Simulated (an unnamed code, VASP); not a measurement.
Two plane-wave programs on C

```
C
1.0
     2.52371    0.00000    0.00000
    -1.26186    2.18560    0.00000
     0.00000    0.00000    4.26044
C
4
Direct
  0.33333 0.66667 0.99965
  0.66667 0.33333 0.49965
  0.33333 0.66667 0.37435
  0.66667 0.33333 0.87435
```

Change from the starting cell: strained cell.

Alike in both runs: task relaxation of the atoms; functional PBEsol; k mesh 9 × 9 × 6; occupations gaussian, width 0.02 eV; no spin polarisation.

|  | VASP | unnamed code |
| --- | --- | --- |
| version | VASP 6.6.1 | unnamed code |
| potentials or method | VASP PAW PBE potentials, release 64 (C) | scalar-relativistic, plane waves, PAW |
| plane-wave cutoff (eV) | 520 | 420 |
| valence electrons in the cell | 16 | 16 |

VASP gave:

```
gap on the k mesh at the Fermi level, each at its own relaxed structure (eV) : 3.21
```

**Question.** Estimate the unnamed code's values.

**Answer.** gap on the k mesh at the Fermi level, each at its own relaxed structure (eV): 3.24.

VASP's potentials were made for PBE, not for PBEsol, and the unnamed code warns of the same on its side. The unnamed code's warnings: stress scf threshold loose.

Time and hardware:

|  | VASP | unnamed code |
| --- | --- | --- |
| wall time | not given | 0.78 s |
| run on | 1 core | 8 threads |
| processor | Intel Xeon 8259CL | Arm Neoverse V1 |
| launch command | `mpirun -np 1 vasp_std > vasp.out` | `dft run input.yaml --threads 8 --pin off --max-ram 22528MiB --backend cpu --events-out ev --progress --plain --runs-dir out` |

Each time is that of a single run on a shared host, so it is rough. The unnamed code's time covers its whole relaxation, of 4 steps. The unnamed code was a development build.
